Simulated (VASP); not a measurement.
Runs of VASP 6.6.1 on AlRu. The structure is that of space group Pm-3m (No. 221), or close to it. The cells are those of the table. 

| task | level | cell | cutoff (eV) | gap on the mesh (eV) | pressure (GPa) |
| --- | --- | --- | --- | --- | --- |
| electric field gradients | PBE | a = 2.992 Å, 2 atoms | 400 | none | (a) |
| relaxation of the atoms | PBE | atoms relaxed from a = 3.031 Å, 2 atoms | 450 | none | -5.2 |
| electric field gradients | r2SCAN | a = 2.992 Å, 2 atoms | 440 | none | -2.0 |
| relaxation of the atoms | PBE | atoms relaxed from a = 2.951 Å, 2 atoms | 450 | none | 12.1 |

Alike in all rows: potentials or basis VASP PAW PBE potentials, release 64 (Al, Ru_pv); no spin polarisation; k mesh 16 × 16 × 16; smearing fermi-dirac 0.05 eV.

Problem. Fill in the values left out.

Solution. (a) 2.1.

Caveats: the relaxation stopped at its first step, so nothing moved (at least some runs); the PAW data sets were made with another functional, which shifts forces and pressure a little (at least some runs).

A k mesh can miss the band edges, and the runs leave out spin-orbit coupling on Ru.

A gap of «none» marks levels without a gap at the run's occupations.

Time and hardware: 4 timed runs behind this (inputs of 2 atoms) took 29 to 81 s of wall time each, on one MPI rank of various AMD EPYC and Intel Xeon processors. Launch command: `mpirun -np 1 vasp_std > vasp.out`. The hosts were shared with other jobs.
